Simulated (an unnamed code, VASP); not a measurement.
Two plane-wave programs on Sr2BN

```
Sr B N
1.0
     3.88617    0.00000    0.00000
    -1.94309    3.36553    0.00000
     0.00000    0.00000    6.69045
Sr B N
2 1 1
Cartesian
  0.0000 2.2437 5.3101
  1.9431 1.1218 1.3803
  0.0000 0.0000 3.3452
  0.0000 0.0000 0.0000
```

Alike in both runs: task single point; functional PBE; k mesh 6 × 6 × 4; occupations gaussian, width 0.1 eV; collinear spin.

|  | VASP | unnamed code |
| --- | --- | --- |
| version | VASP 6.6.1 | unnamed code |
| potentials or method | VASP PAW PBE potentials, release 64 (Sr_sv, B, N) | scalar-relativistic, plane waves, PAW |
| plane-wave cutoff (eV) | 520 | 420 |
| valence electrons in the cell | 28 | 28 |

The unnamed code gave:

| Property | Result |
| --- | --- |
| gap on the k mesh at the Fermi level (eV) | none |
| pressure (GPa) | 0.0 |
| traceless stress, the component that is largest in VASP (GPa) | 0.16 |
| rms of the force components (eV/Å) | 0.009 |
| net moment per atom (μB) | 0.06 |
| size of the moment on the site where the two differ most (μB) | 0.19 |

**Question.** What did VASP give for the same quantities?

**Answer.** gap on the k mesh at the Fermi level (eV): none; pressure (GPa): 0.2; traceless stress, the component that is largest in VASP (GPa): 0.15; rms of the force components (eV/Å): 0.004; net moment per atom (μB): 0.06; size of the moment on the site where the two differ most (μB): 0.11.

Site moments also hang on the region over which each program counts them. Atom by atom the forces differ by 0.013 eV/Å (rms over components). A gap of «none» marks a metal or a gap that the smearing closes. With one functional, cell and mesh, what is left measures potentials, basis and numerics.

Cost of the runs:

|  | VASP | unnamed code |
| --- | --- | --- |
| wall time | not given | 7.6 s |
| run on | 1 core | 1 thread |
| processor | AMD EPYC 9R45 (Zen 5) | Arm Neoverse V2 |
| launch command | `mpirun -np 1 vasp_std > vasp.out` | `dft run input.yaml --threads 1 --pin off --max-ram 2048MiB --backend cpu --events-out ev --progress --plain --runs-dir out` |

Each run was timed once on a shared host, so it is rough. A time includes anything else that the run computed. The unnamed code was a development build.
